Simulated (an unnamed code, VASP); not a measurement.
## One calculation of Ga, two programs

INCAR

```
PREC = Accurate
ENCUT = 520
EDIFF = 1E-7
ISMEAR = -1
SIGMA = 0.1
LREAL = False
LASPH = True
NELM = 60
ALGO = Normal
ISIF = 2
LWAVE = False
LCHARG = False
GGA = RP
NBANDS = 20
```

Contents of KPOINTS:

```
Automatic mesh
0
Gamma
  15 15 9
```

File POSCAR:

```
Ga
1.0
   -2.4919109399      2.3021959184      1.3770522739
    2.3021959184     -2.4919109399      1.3770522739
    2.9393850646      2.9393850646     -1.7245156833
Ga
2
Direct
    0.9891191819      0.0108808181      1.0000000000
    0.7608808181      0.2391191819      0.5000000000
```

Input for the unnamed code:

```yaml
crystal:
  lattice:
    - [-2.4919109399, 2.3021959184, 1.3770522739]
    - [2.3021959184, -2.4919109399, 1.3770522739]
    - [2.9393850646, 2.9393850646, -1.7245156833]
  atoms:
    - { symbol: Ga, position: [0.9891191819, 0.0108808181, 1.0] }
    - { symbol: Ga, position: [0.7608808181, 0.2391191819, 0.5] }
hamiltonian:
  xc: rpbe
  pseudopotentials:
    kind: paw
    paw:
      Ga: "pseudopotentials/Ga.paw"
basis:
  ecutwfc: 420
  fft_grid_basis: typed
kpoints:
  mp_grid: { grid: [15, 15, 9], shift: [0, 0, 0] }
magnetization:
  spin_polarized: false
scf:
  occupations: { method: fermi_dirac, width: 0.1 }
  lower_state_search: "off"
output:
  stress: true
```

Alike in both runs: task single point; functional RPBE; k mesh 15 × 15 × 9; occupations fermi-dirac, width 0.1 eV; no spin polarisation.

|  | VASP | unnamed code |
| --- | --- | --- |
| version | VASP 6.6.1 | unnamed code |
| potentials or method | VASP PAW PBE potentials, release 64 (Ga_d) | plane waves (420 eV) with PAW, scalar-relativistic |
| plane-wave cutoff (eV) | 520 | 420 |
| valence electrons in the cell | 26 | 26 |

VASP gave:

| Property | Result |
| --- | --- |
| pressure (GPa) | 4.6 |
| traceless stress, the component that is largest in VASP (GPa) | 0.25 |

**Question.** What did the unnamed code give for the same quantities?

**Answer.** Pressure (GPa): 4.5; traceless stress, the component that is largest in VASP (GPa): 0.22.

VASP's potentials were made for PBE, not for RPBE. With one functional, cell and mesh, what is left measures potentials, basis and numerics.

How long it took:

- unnamed code: 7.3 s of wall time on 2 threads of an Intel Xeon Platinum 8375C (Ice Lake).

Each run was timed once on a shared host, so it is rough. A time includes anything else that the run computed. The unnamed code was a development build.
